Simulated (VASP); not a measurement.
## WSO: single point with r2SCAN

WSO, a slab with vacuum:

```
CELL_PARAMETERS angstrom
2.99207 0.00000 0.00000
-1.49603 2.61712 0.00000
0.00000 0.00000 30.21242
ATOMIC_POSITIONS crystal
W 0.33362 0.66725 0.30307
O 0.66639 0.33278 0.34111
S 0.66665 0.33330 0.24949
```

This cell differs from its parent crystal: uniaxial y strain +1.0%.

```
Program             : VASP 6.6.1
Task                : single point
Functional          : r2SCAN
Potentials or basis : VASP PAW PBE potentials, release 64 (W_sv, O, S)
Cutoff              : 520 eV
k mesh              : 12 × 12 × 1
Occupations         : gaussian, width 0.01 eV
Spin                : no spin polarisation
```

| Property | Result |
| --- | --- |
| Largest force | 0.200 eV/Å |
| Band gap on the k mesh | 1.54 eV (least direct gap 2.45 eV) |

Forces on the atoms (eV/Å):
```
W    0.000  0.004 -0.163
O    0.000 -0.004  0.200
S    0.000  0.000 -0.037
```

Levels at points of the mesh, in eV from the valence-band top:
| k point | band 9 | band 10 | band 11 | band 12 | band 13 | band 14 | band 15 | band 16 | band 17 | band 18 |
| --- | --- | --- | --- | --- | --- | --- | --- | --- | --- | --- |
| (0.00, 0.00, 0.00) | -5.55 | -3.71 | -2.54 | -2.44 | 0.00 | 2.45 | 2.56 | 2.96 | 3.05 | 4.19 |
| (0.50, 0.00, 0.00) | -5.53 | -5.52 | -3.23 | -2.66 | -1.45 | 2.63 | 3.04 | 3.79 | 4.86 | 6.62 |
| (0.00, 0.50, 0.00) | -5.53 | -5.44 | -3.27 | -2.55 | -1.50 | 2.64 | 3.03 | 3.79 | 4.89 | 6.60 |

It took 27 min on 1 thread of AMD EPYC 7R13 Processor (Zen 3), with other jobs on the host, peak memory 0.48 GiB.

Caveat: the cell differs from its parent crystal (uniaxial y strain +1.0%); the PAW data sets were made with another functional, which shifts forces and pressure a little; spin-orbit coupling is left out, which moves the levels of the heavy elements.
